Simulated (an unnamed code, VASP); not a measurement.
**Re in VASP and in the unnamed code**

```
CELL_PARAMETERS angstrom
2.60228 0.00000 0.00000
-1.30114 2.25364 0.00000
0.00000 0.00000 5.05176
ATOMIC_POSITIONS crystal
Re 0.33333 0.66667 0.25000
Re 0.66667 0.33333 0.75000
```

Alike in both runs: task single point; functional r2SCAN; k mesh 21 × 21 × 12; occupations gaussian, width 0.15 eV; no spin polarisation.

```csv
,VASP,unnamed code
version,VASP 6.6.1,unnamed code
potentials or method,"VASP PAW PBE potentials, release 64 (Re)","scalar-relativistic, plane waves, PAW"
plane-wave cutoff (eV),520,500
valence electrons in the cell,14,30
```

|  | VASP | unnamed code | unnamed code less VASP |
| --- | --- | --- | --- |
| gap on the k mesh at the Fermi level (eV) | none | none | - |
| pressure (GPa) | 11.7 | 11.8 | +0.11 |
| traceless stress, the component that is largest in VASP (GPa) | -53.81 | -54.42 | -0.608 |

VASP's potentials were made for PBE, not for r2SCAN. A gap of «none» marks a metal or a gap that the smearing closes. With one functional, cell and mesh, what is left measures potentials, basis and numerics. VASP's potentials hold 14 valence electrons a cell and the unnamed code's 30, so a difference there can come from the potentials and not from the codes.

Spin-orbit coupling is off throughout.
